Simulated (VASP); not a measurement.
Crystal: AlGa2.

```
Al Ga
1.0
     4.40073    0.00000    0.00000
    -2.20037    3.81115    0.00000
     0.00000    0.00000    3.07781
Al Ga
1 2
Direct
  0.00000 0.00000 0.00000
  0.33333 0.66667 0.42000
  0.66667 0.33333 0.58000
```

The cell was generated, and may not be a known phase.

* Program: VASP 6.6.1
* Task: relaxation of cell and atoms
* Functional: PBE
* Potentials or basis: VASP PAW PBE potentials, release 64 (Al, Ga_d)
* Cutoff: 600 eV
* k mesh: 6 × 6 × 6
* Occupations: gaussian, width 0.1 eV
* Spin: no spin polarisation

At the start: pressure 5.0 GPa; volume 17.21 Å³/atom.

Question: Where does the relaxation end?

Answer: Over 10 steps the energy falls by 70.3 meV/atom and the volume is 18.32 Å³/atom (+6.5 %); space group P-3m1 (No. 164, to 0.1 Å) before and after.

The path:
| step | energy change (eV) | largest force (eV/Å) | pressure (GPa) | volume (Å³) |
| --- | --- | --- | --- | --- |
| 1 | 0.0000 | 0.1718 | 4.98 | 51.62 |
| 2 | -0.1189 | 0.1065 | -0.68 | 55.68 |
| 3 | -0.1283 | 0.0887 | -1.81 | 56.74 |
| 4 | -0.1262 | 0.0747 | -3.35 | 58.88 |
| 5 | -0.1316 | 0.0810 | -2.39 | 57.57 |
| 6 | -0.1989 | 0.0299 | -1.75 | 56.73 |
| 7 | -0.2043 | 0.0293 | -1.29 | 56.50 |
| 8 | -0.1941 | 0.0347 | -0.65 | 56.02 |
| 9 | -0.2049 | 0.0329 | -1.34 | 56.42 |
| 10 | -0.2109 | 0.0195 | 0.07 | 54.97 |

Final structure:
```
CELL_PARAMETERS angstrom
4.70941 0.00000 0.00000
-2.35470 4.07847 0.00000
0.00000 0.00000 2.86220
ATOMIC_POSITIONS crystal
Al 0.00000 0.00000 0.00000
Ga 0.33333 0.66667 0.41219
Ga 0.66667 0.33333 0.58781
```

Cost: the PBE cell relaxation behind this (3 atoms in its input) took 7 min (wall time) on one MPI rank of AMD EPYC 9755. Launch command: `mpirun -np 1 vasp_std > vasp.out`. The host was shared with other jobs.
